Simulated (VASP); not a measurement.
Wanted: the native input for a VASP 6.6.1 run.

```yaml
Task: single point
Functional: PBE
Potentials_or_basis: VASP PAW PBE potentials, release 64 (N, In_d, Sb)
Cutoff: 600 eV
k_mesh: 6 × 4 × 6
Occupations: fermi-dirac, width 0.02 eV
Spin: no spin polarisation
Dipole_correction: no
Further_INCAR_settings: ALGO = Normal; EDIFF = 1e-06; NBANDS = 46
```

The structure of In2SbN lies in POSCAR:

```
In2SbN
1.0
    3.9646161960      0.0000000000      0.0000000000
    0.0000000000      8.4245160127      0.0000000000
    0.0000000000      0.0000000000      5.5941141991
N In Sb
2 4 2
Direct
    0.0000000000      0.4118410529     -0.0062189142
    0.5000000000      0.5881589471      0.4937810858
    0.5000000000      0.4203778908      0.1927064403
    0.0000000000      0.5796221092      0.6927064403
    0.5000000000      0.8219909359      0.3294763956
    0.0000000000      0.1780090641      0.8294763956
    0.0000000000      0.8591845248     -0.0159639217
    0.5000000000      0.1408154752      0.4840360783
```

The input as run:

INCAR

```
SYSTEM = In2SbN
PREC     = Accurate       ! precision mode
ENCUT    = 600            ! plane-wave cutoff, eV
EDIFF    = 1E-6           ! SCF threshold, eV
ISMEAR   = -1             ! smearing method
SIGMA    = 0.02           ! smearing width, eV
LREAL    = .False.        ! projectors in reciprocal space
LASPH    = .True.         ! aspherical terms in the spheres
NELM     = 120            ! most SCF steps
ALGO     = Normal         ! electronic algorithm
ISIF     = 2              ! what is computed and relaxed
LWAVE    = .False.        ! write WAVECAR
LCHARG   = .True.         ! write CHGCAR
GGA      = PE             ! functional
LELF     = .True.         ! ELF
LVHAR    = .True.       
NBANDS   = 46             ! bands
GGA_COMPAT= .False.
```

KPOINTS

```
regular mesh
0
Gamma
  6 4 6
  0 0 0
```

Potentials or basis: VASP PAW PBE potentials, release 64 (N, In_d, Sb).

Command:

```sh
$ cat potpaw_PBE.64/N/POTCAR potpaw_PBE.64/In_d/POTCAR potpaw_PBE.64/Sb/POTCAR > POTCAR
$ mpirun -np 1 vasp_std > vasp.out
```

It gave:

```json
{
 "Pressure": "2.4 GPa",
 "Largest force": "0.174 eV/Å",
 "Band gap on the k mesh": "zero (band 36 reaches 7.12 eV, above the bottom of band 37 at 6.85 eV)"
}
```

Caveat: spin-orbit coupling is left out, which moves the levels of the heavy elements.

It took 16 min on 1 thread of Intel Xeon 8259CL, on a shared host, peak memory 0.61 GiB.
